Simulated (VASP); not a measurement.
A run of VASP 6.6.1 is set up as follows.

INCAR

```
SYSTEM = GaSb
PREC = Accurate
ENCUT = 500
EDIFF = 1E-7
ISMEAR = 0
SIGMA = 0.1
LREAL = .False.
LASPH = .True.
NELM = 120
ALGO = Normal
ISIF = 3
LWAVE = .False.
LCHARG = .False.
IBRION = 2
NSW = 100
EDIFFG = -0.002
GGA_COMPAT = .False.
NELMIN = 4
```

File KPOINTS:

```
Automatic mesh
0
Gamma
  12 12 12
  0 0 0
```

POSCAR

```
GaSb
1.0
    0.0000000000      3.0600000000      3.0600000000
    3.0600000000      0.0000000000      3.0600000000
    3.0600000000      3.0600000000      0.0000000000
Ga Sb
1 1
Direct
    0.0000000000      0.0000000000      0.0000000000
    0.2500000000      0.2500000000      0.2500000000
```

Potentials or basis: VASP PAW LDA potentials, release 64 (Ga_d, Sb).

Run with:

```sh
$ cat potpaw_LDA.64/Ga_d/POTCAR potpaw_LDA.64/Sb/POTCAR > POTCAR
$ mpirun -np 1 vasp_std > vasp.out
```

Problem. What does it give for the space group after relaxing (to 0.1 Å)?

Solution. F-43m (No. 216).

Problem. Estimate the band gap on the k mesh.

Solution. 0.09 eV.

The path:
```tsv
step	energy change (eV)	largest force (eV/Å)	pressure (GPa)	volume (Å³)
1	0.0000	0.0000	-1.63	57.31
2	-0.0080	0.0000	0.64	54.92
3	-0.0092	0.0000	0.00	55.54
```

Caveat: semilocal functionals underestimate gaps, and a narrow one can read as zero; spin-orbit coupling is left out, which moves the levels of the heavy elements. A k mesh can miss the band edges.

The LDA cell relaxation behind this (2 atoms in its input) took 76 s (wall time) on one MPI rank of Intel Xeon 8481C. The host was shared, so the time is rough.
